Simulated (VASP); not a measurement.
# AgI (P6_3mc) in VASP: further runs, part 2 of 2

VASP 6.6.1. The steps go on from the part before.

### 3 Single point, r2SCAN (in-plane strain +0.01, then relaxed in part)

POSCAR

```
AgI
1.0
    4.6960660003      0.0000000000      0.0000000000
   -2.3480330002      4.0669124541      0.0000000000
    0.0000000000      0.0000000000      7.5090590490
Ag I
2 2
Direct
    0.6666666667      0.3333333333      0.6244222053
    0.3333333333      0.6666666667      0.1244222053
    0.6666666667      0.3333333333      0.0055777947
    0.3333333333      0.6666666667      0.5055777947
```

INCAR.step1

```
SYSTEM = AgI
  PREC = Accurate
  ENCUT = 550
  ISMEAR = 0
  SIGMA = 0.01
  LREAL = .False.
  LASPH = .True.
  NELM = 120
  NBANDS = 26
  GGA = PE
  ALGO = Normal
  EDIFF = 1E-5
  LWAVE = .True.
  LCHARG = .False.
  GGA_COMPAT = .False.
```

INCAR.step2

```
SYSTEM = AgI
  PREC = Accurate
  ENCUT = 550
  EDIFF = 1E-6
  ISMEAR = 0
  SIGMA = 0.01
  LREAL = .False.
  LASPH = .True.
  NELM = 120
  ALGO = Normal
  ISIF = 2
  LWAVE = .False.
  LCHARG = .True.
  METAGGA = R2SCAN
  LMIXTAU = .True.
  LELF = .True.
  LVHAR = .True.
  NBANDS = 26
  ISTART = 1
  GGA_COMPAT = .False.
```

KPOINTS

```
regular mesh
0
Gamma
  6 6 4
  0 0 0
```

Potentials or basis: VASP PAW PBE potentials, release 64 (Ag, I).

Command:

```bash
$ cat potpaw_PBE.64/Ag/POTCAR potpaw_PBE.64/I/POTCAR > POTCAR
$ cp INCAR.step1 INCAR
$ mpirun -np 1 vasp_std > vasp.out
$ cp INCAR.step2 INCAR
$ mpirun -np 1 vasp_std > vasp.out
```

OUTCAR:

```text
SYSTEM = AgI
   PREC = Accurate
   ENCUT = 550
   EDIFF = 1E-6
   ISMEAR = 0
   LREAL = .False.
   LASPH = .True.
   NELM = 120
   ISIF = 2
   METAGGA = R2SCAN
   ISTART = 1

 ion  position               nearest neighbor table
   1  0.667  0.333  0.624-   4 2.85   4 2.85   4 2.85   3 2.86
   2  0.333  0.667  0.124-   3 2.85   3 2.85   3 2.85   4 2.86
   3  0.667  0.333  0.006-   2 2.85   2 2.85   2 2.85   1 2.86
   4  0.333  0.667  0.506-   1 2.85   1 2.85   1 2.85   2 2.86

  LATTYP: Found a hexagonal cell.
 ALAT       =     4.6960660003
 C/A-ratio  =     1.5990105438

  Lattice vectors:

 A1 = (   4.6960660003,   0.0000000000,   0.0000000000)
 A2 = (  -2.3480330002,   4.0669124541,   0.0000000000)
 A3 = (   0.0000000000,   0.0000000000,   7.5090590490)

Analysis of symmetry for initial positions (statically):
=====================================================================
 Subroutine PRICEL returns:
 Original cell was already a primitive cell.

 Routine SETGRP: Setting up the symmetry group for a
 hexagonal supercell.

 Subroutine GETGRP returns: Found 12 space group operations
 (whereof  6 operations were pure point group operations)
 out of a pool of 24 trial point group operations.

The static configuration has the point symmetry C_3v.
 The point group associated with its full space group is C_6v.

Analysis of symmetry for dynamics (positions and initial velocities):
=====================================================================
 Subroutine PRICEL returns:
 Original cell was already a primitive cell.

 Routine SETGRP: Setting up the symmetry group for a
 hexagonal supercell.

 Subroutine GETGRP returns: Found 12 space group operations
 (whereof  6 operations were pure point group operations)
 out of a pool of 24 trial point group operations.

The dynamic configuration has the point symmetry C_3v.
 The point group associated with its full space group is C_6v.

 Subroutine INISYM returns: Found 12 space group operations
 (whereof  6 operations are pure point group operations),
 and found     1 'primitive' translations
[... 115 lines left out ...]
     AMIX_MAG =   1.60;   BMIX_MAG =  1.00
  volume/ion in A,a.u.               =      35.85       241.95
  Fermi-wavevector in a.u.,A,eV,Ry     =   1.032716  1.951550 14.510639  1.066502
  Thomas-Fermi vector in A             =   2.166927
   LORBIT       =      0    0 simple, 1 ext, 2 COOP (PROOUT), +10 PAW based schemes
   METAGGA = R2SCAN    functional components
   LHFCALC =     F    Hartree Fock is set to
   AEXX    =    0.0000 exact exchange contribution
   IVDW    =     0    specifies the selected vdW correction
   LEPSILON=     F    determine dielectric tensor
   LRPA    =     F    only Hartree local field effects (RPA)
 non-spin polarized calculation
 Gauss-broadening in eV      SIGMA  =   0.01
  energy-cutoff  :      550.00
  volume of cell :      143.41
 maximum number of plane-waves:      4227
 NGX is ok and might be reduce to    36

 number of electron      35.9999991 magnetization

 Free energy of the ion-electron system (eV)
  ---------------------------------------------------
  ext. energy  EPLUGINS =         0.00000000
  ---------------------------------------------------
  free energy    TOTEN  =       -93.04908766 eV

  energy without entropy =      -93.04908766  energy(sigma->0) =      -93.04908766

 E-fermi :   2.4114     XC(G=0):  -8.7143

 val. band max:        2.3627514021   @ k =   0.0000   0.0000   0.0000
 cond. band min:       4.2050096536   @ k =   0.0000   0.0000   0.0000
 fundamental gap:      1.8422582515
 Fermi energy:         2.4114440533

 k-point     1 :       0.0000    0.0000    0.0000
  band No.  band energies     occupation
      1     -10.5826      2.00000
      2     -10.3011      2.00000
      3      -1.6820      2.00000
      4      -1.6820      2.00000
      5      -1.6197      2.00000
      6      -1.5581      2.00000
[... 598 lines left out ...]
     25      10.9622      0.00000
     26      10.9623      0.00000

------------------------ aborting loop because EDIFF is reached ----------------------------------------

  FORCE on cell =-STRESS in cart. coord.  units (eV):
  Direction    XX          YY          ZZ          XY          YZ          ZX
  --------------------------------------------------------------------------------------
  -------------------------------------------------------------------------------------
  Total       -0.3902839     -0.3902839     -0.0912648      0.0000000      0.0000000      0.0000000
  in kB       -4.3602023     -4.3602023     -1.0195991      0.0000000      0.0000000      0.0000000
  external PRESSURE =      -3.2466679 kB  Pullay stress =       0.0000000 kB

 VOLUME and BASIS-vectors are now :
 -----------------------------------------------------------------------------
  energy-cutoff  :      550.00
  volume of cell :      143.41
      direct lattice vectors                 reciprocal lattice vectors
     4.696066000  0.000000000  0.000000000     0.212944196  0.122943389  0.000000000
    -2.348033000  4.066912454  0.000000000     0.000000000  0.245886778  0.000000000
     0.000000000  0.000000000  7.509059049     0.000000000  0.000000000  0.133172478

 POSITION                                       TOTAL-FORCE (eV/Angst)
 -----------------------------------------------------------------------------------
      2.34803      1.35564      4.68882        -0.000000     -0.000000     -0.000360
     -0.00000      2.71127      0.93429        -0.000000     -0.000000     -0.000360
      2.34803      1.35564      0.04188         0.000000      0.000000      0.000360
     -0.00000      2.71127      3.79641         0.000000     -0.000000      0.000360
 -----------------------------------------------------------------------------------
    total drift:                               -0.000000      0.000000     -0.001933

  FREE ENERGIE OF THE ION-ELECTRON SYSTEM (eV)
  ---------------------------------------------------
  free  energy   TOTEN  =       -93.0490876560 eV

  energy  without entropy=      -93.0490876560  energy(sigma->0) =      -93.04908766
```

OUTCAR.step1:

```text
SYSTEM = AgI
   PREC = Accurate
   ENCUT = 550
   ISMEAR = 0
   LREAL = .False.
   LASPH = .True.
   NELM = 120
[... 834 lines left out ...]
     -0.00000      2.71127      0.93429         0.000000     -0.000000      0.003611
      2.34803      1.35564      0.04188        -0.000000      0.000000     -0.003611
     -0.00000      2.71127      3.79641         0.000000      0.000000     -0.003611
 -----------------------------------------------------------------------------------
    total drift:                               -0.000000      0.000000      0.000071

  FREE ENERGIE OF THE ION-ELECTRON SYSTEM (eV)
  ---------------------------------------------------
  free  energy   TOTEN  =        -9.5745330654 eV

  energy  without entropy=       -9.5745330654  energy(sigma->0) =       -9.57453307
```

OSZICAR.step1:

```text
N       E                     dE             d eps       ncg     rms          rms(c)
DAV:   1     0.211170068758E+03    0.21117E+03   -0.15958E+04  1092   0.124E+03
DAV:   2     0.129986843242E+01   -0.20987E+03   -0.20145E+03  1220   0.240E+02
DAV:   3    -0.953716942410E+01   -0.10837E+02   -0.10771E+02  1280   0.538E+01
DAV:   4    -0.974037322593E+01   -0.20320E+00   -0.20311E+00  1414   0.724E+00
DAV:   5    -0.974193497865E+01   -0.15618E-02   -0.15617E-02  1256   0.712E-01    0.656E+00
DAV:   6    -0.957210567140E+01    0.16983E+00   -0.56396E-01  1132   0.821E+00    0.489E+00
DAV:   7    -0.957395032421E+01   -0.18447E-02   -0.14909E-01  1146   0.176E+00    0.188E+00
DAV:   8    -0.957415650862E+01   -0.20618E-03   -0.98477E-03  1172   0.909E-01    0.422E-01
DAV:   9    -0.957441764729E+01   -0.26114E-03   -0.22962E-03  1192   0.437E-01    0.904E-02
DAV:  10    -0.957447296839E+01   -0.55321E-04   -0.15337E-04  1186   0.138E-01    0.326E-02
DAV:  11    -0.957453886196E+01   -0.65894E-04   -0.13166E-04  1140   0.763E-02    0.373E-02
DAV:  12    -0.957453306543E+01    0.57965E-05   -0.11817E-05   908   0.371E-02
   1 F= -.95745331E+01 E0= -.95745331E+01  d E =-.437328E-12
```

Wall time 6.1 min (1 thread of Oxide Virtual Turin-like, shared host); peak memory 0.3 GiB.

What came out:

* Free energy: -93.0491 eV
* Pressure: -0.3 GPa
* Band gap on the k mesh: 1.84 eV

Levels at points of the mesh, in eV from the valence-band top:
```tsv
k point	band 14	band 15	band 16	band 17	band 18	band 19	band 20	band 21	band 22	band 23
(0.00, 0.00, 0.00)	-0.66	-0.66	-0.06	0.00	0.00	1.84	2.98	6.23	6.23	6.65
(0.50, 0.00, 0.00)	-2.50	-2.03	-1.70	-0.92	-0.70	3.79	3.92	5.22	6.35	6.78
(0.00, 0.00, 0.50)	-1.52	-0.34	-0.34	-0.34	-0.34	3.06	3.06	6.07	6.07	6.50
(0.50, 0.00, 0.50)	-2.64	-1.19	-1.19	-1.09	-1.09	3.73	3.73	5.28	5.28	7.68
```

Caveat: the cell differs from its parent crystal (in-plane strain +0.01, then relaxed in part); the PAW data sets were made with another functional, which shifts forces and pressure a little; spin-orbit coupling is left out, which moves the levels of the heavy elements.

### 4 Single point, r2SCAN (film at in-plane strain +0.01)

POSCAR is that of step 3.

INCAR.step1

```
  PREC = Accurate
  ENCUT = 550
  ISMEAR = 0
  SIGMA = 0.01
  LREAL = F
  LASPH = T
  NELM = 120
  NBANDS = 26
  GGA = PE
  ALGO = Normal
  EDIFF = 1E-5
  LWAVE = T
  LCHARG = F
  GGA_COMPAT = F
```

INCAR.step2

```
  PREC = Accurate
  ENCUT = 550
  EDIFF = 1E-6
  ISMEAR = 0
  SIGMA = 0.01
  LREAL = F
  LASPH = T
  NELM = 120
  ALGO = Normal
  ISIF = 2
  LWAVE = F
  LCHARG = T
  METAGGA = R2SCAN
  LMIXTAU = T
  LELF = T
  LVHAR = T
  NBANDS = 26
  ISTART = 1
  GGA_COMPAT = F
```

KPOINTS

```
regular mesh
0
Gamma
  6 6 4
```

Command:

```bash
$ cat potpaw_PBE.64/Ag/POTCAR potpaw_PBE.64/I/POTCAR > POTCAR
$ cp INCAR.step1 INCAR
$ mpirun -np 1 vasp_std > vasp.out
$ cp INCAR.step2 INCAR
$ mpirun -np 1 vasp_std > vasp.out
```

Wall time 7.4 min (1 thread of Oxide Virtual Turin-like, shared host); peak memory 0.3 GiB.

The run converged. Its results:

```
Free energy            : -93.0491 eV
Pressure               : -0.3 GPa
Band gap on the k mesh : 1.84 eV
```

Stress tensor (GPa, compression positive):
```
-0.44  0.00  0.00
 0.00 -0.44  0.00
 0.00  0.00 -0.10
```

Levels at points of the mesh, in eV from the valence-band top:
```
           k point  band 15  band 16  band 17  band 18  band 19  band 20  band 21  band 22
(0.00, 0.00, 0.00)    -0.66    -0.06     0.00     0.00     1.84     2.98     6.23     6.23
(0.50, 0.00, 0.00)    -2.03    -1.70    -0.92    -0.70     3.79     3.92     5.22     6.35
(0.00, 0.00, 0.50)    -0.34    -0.34    -0.34    -0.34     3.06     3.06     6.07     6.07
(0.50, 0.00, 0.50)    -1.19    -1.19    -1.09    -1.09     3.73     3.73     5.28     5.28
```

Caveat: the cell differs from its parent crystal (film at in-plane strain +0.01); the PAW data sets were made with another functional, which shifts forces and pressure a little; spin-orbit coupling is left out, which moves the levels of the heavy elements.

### 5 Single point, r2SCAN (in-plane strain +0.01)

POSCAR

```
AgI
1.0
    4.6960660003      0.0000000000      0.0000000000
   -2.3480330002      4.0669124541      0.0000000000
    0.0000000000      0.0000000000      7.5527758833
Ag I
2 2
Direct
    0.6666666667      0.3333333333      0.6275119056
    0.3333333333      0.6666666667      0.1275119056
    0.6666666667      0.3333333333      0.0024880944
    0.3333333333      0.6666666667      0.5024880944
```

INCAR.step1

```
PREC = Accurate ; ENCUT = 550
ISMEAR = 0 ; SIGMA = 0.01
LREAL = False ; LASPH = True
NELM = 120 ; NBANDS = 26
GGA = PE ; ALGO = Normal
EDIFF = 1E-5 ; LWAVE = True
LCHARG = False ; GGA_COMPAT = False
```

INCAR.step2

```
PREC = Accurate ; ENCUT = 550
EDIFF = 1E-6 ; ISMEAR = 0
SIGMA = 0.01 ; LREAL = False
LASPH = True ; NELM = 120
ALGO = Normal ; ISIF = 2
LWAVE = False ; LCHARG = True
METAGGA = R2SCAN ; LMIXTAU = True
LELF = True ; LVHAR = True
NBANDS = 26 ; ISTART = 1
GGA_COMPAT = False
```

KPOINTS is that of step 4.

Command:

```bash
$ cat potpaw_PBE.64/Ag/POTCAR potpaw_PBE.64/I/POTCAR > POTCAR
$ cp INCAR.step1 INCAR
$ mpirun -np 1 vasp_std > vasp.out
$ cp INCAR.step2 INCAR
$ mpirun -np 1 vasp_std > vasp.out
```

It took 7.3 min on 1 thread of Oxide Virtual Turin-like, shared host; peak memory 0.3 GiB.

The run converged. Its results:

```yaml
Free_energy: -93.0461 eV
Pressure: -0.5 GPa
Largest_force: 0.065 eV/Å
Band_gap_on_the_k_mesh: 1.85 eV
```

Forces on the atoms (eV/Å):
```
Ag   0.000  0.000 -0.065
Ag   0.000  0.000 -0.065
I    0.000  0.000  0.065
I    0.000  0.000  0.065
```

Stress tensor (GPa, compression positive):
```
-0.70  0.00  0.00
 0.00 -0.70  0.00
 0.00  0.00  0.00
```

Levels at points of the mesh, in eV from the valence-band top:
| k point | band 14 | band 15 | band 16 | band 17 | band 18 | band 19 | band 20 | band 21 | band 22 | band 23 |
| --- | --- | --- | --- | --- | --- | --- | --- | --- | --- | --- |
| (0.00, 0.00, 0.00) | -0.69 | -0.69 | -0.02 | 0.00 | 0.00 | 1.85 | 3.07 | 6.27 | 6.27 | 6.62 |
| (0.50, 0.00, 0.00) | -2.42 | -2.01 | -1.69 | -0.91 | -0.64 | 3.79 | 3.97 | 5.22 | 6.32 | 6.72 |
| (0.00, 0.00, 0.50) | -1.51 | -0.35 | -0.35 | -0.35 | -0.35 | 3.10 | 3.10 | 6.10 | 6.10 | 6.55 |
| (0.50, 0.00, 0.50) | -2.60 | -1.16 | -1.16 | -1.09 | -1.09 | 3.72 | 3.72 | 5.33 | 5.33 | 7.67 |

Caveat: the cell differs from its parent crystal (in-plane strain +0.01); the PAW data sets were made with another functional, which shifts forces and pressure a little; spin-orbit coupling is left out, which moves the levels of the heavy elements.

### 6 Summary

| cell | gap on the mesh (eV) | pressure (GPa) | largest force (eV/Å) |
| --- | --- | --- | --- |
| a = 4.673, b = 4.673, c = 7.576 Å, angles 90.0, 90.0, 120.0°, 4 atoms, atomic positions A | 1.84 | -0.3 | 0.03 |
| a = 4.696, b = 4.696, c = 7.509 Å, angles 90.0, 90.0, 120.0°, 4 atoms, atomic positions B | 1.84 | -0.3 | - |
| a = 4.696, b = 4.696, c = 7.553 Å, angles 90.0, 90.0, 120.0°, 4 atoms, atomic positions A | 1.85 | -0.5 | 0.06 |

Alike in all rows: task single point; level r2SCAN; potentials or basis VASP PAW PBE potentials, release 64 (Ag, I); no spin polarisation; k mesh 6 × 6 × 4; cutoff (eV) 550; smearing gaussian 0.01 eV.

Caveats: the PAW data sets were made with another functional, which shifts forces and pressure a little; spin-orbit coupling is left out, which moves the levels of the heavy elements.

Absolute energies hang on the potentials; compare differences alone.
